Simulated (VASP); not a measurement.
Crystal: HfN.

```xyz
2
Lattice="0.0000 2.2560 2.2560 2.2560 0.0000 2.2560 2.2560 2.2560 0.0000" Properties=species:S:1:pos:R:3 pbc="T T T"
Hf    0.0000    0.0000    0.0000
N     2.2560    2.2560    2.2560
```

```yaml
Program: VASP 6.6.1
Task: relaxation of cell and atoms
Functional: PBEsol
Potentials_or_basis: VASP PAW PBE potentials, release 64 (Hf_pv, N)
Cutoff: 600 eV
k_mesh: 10 × 10 × 10
Occupations: fermi-dirac, width 0.05 eV
Spin: no spin polarisation
```

At the start: pressure -4.2 GPa; volume 11.48 Å³/atom.

Problem. Where does the relaxation end?

Solution. Over 3 steps the energy falls by 2.2 meV/atom and the volume is 11.31 Å³/atom (-1.5 %); space group Fm-3m (No. 225, to 0.1 Å) before and after.

The path:
| step | energy change (eV) | largest force (eV/Å) | pressure (GPa) | volume (Å³) |
| --- | --- | --- | --- | --- |
| 1 | 0.0000 | 0.0000 | -4.18 | 22.96 |
| 2 | 0.0131 | 0.0000 | 8.98 | 21.98 |
| 3 | -0.0045 | 0.0000 | -0.03 | 22.63 |

Final structure:
```xyz
2
Lattice="0.0000 2.2450 2.2450 2.2450 0.0000 2.2450 2.2450 2.2450 0.0000" Properties=species:S:1:pos:R:3 pbc="T T T"
Hf    0.0000    0.0000    0.0000
N     2.2450    2.2450    2.2450
```

Caveat: the PAW data sets were made with another functional, which shifts forces and pressure a little; an odd number of electrons without spin polarisation forces a metal; a magnetic or distorted state may lie lower.

Timing: the PBEsol cell relaxation behind this (2 atoms in its input) took 71 s (wall time) on one MPI rank of Intel Xeon 8259CL. Launch command: `mpirun -np 1 vasp_std > vasp.out`. The host was shared with other jobs.
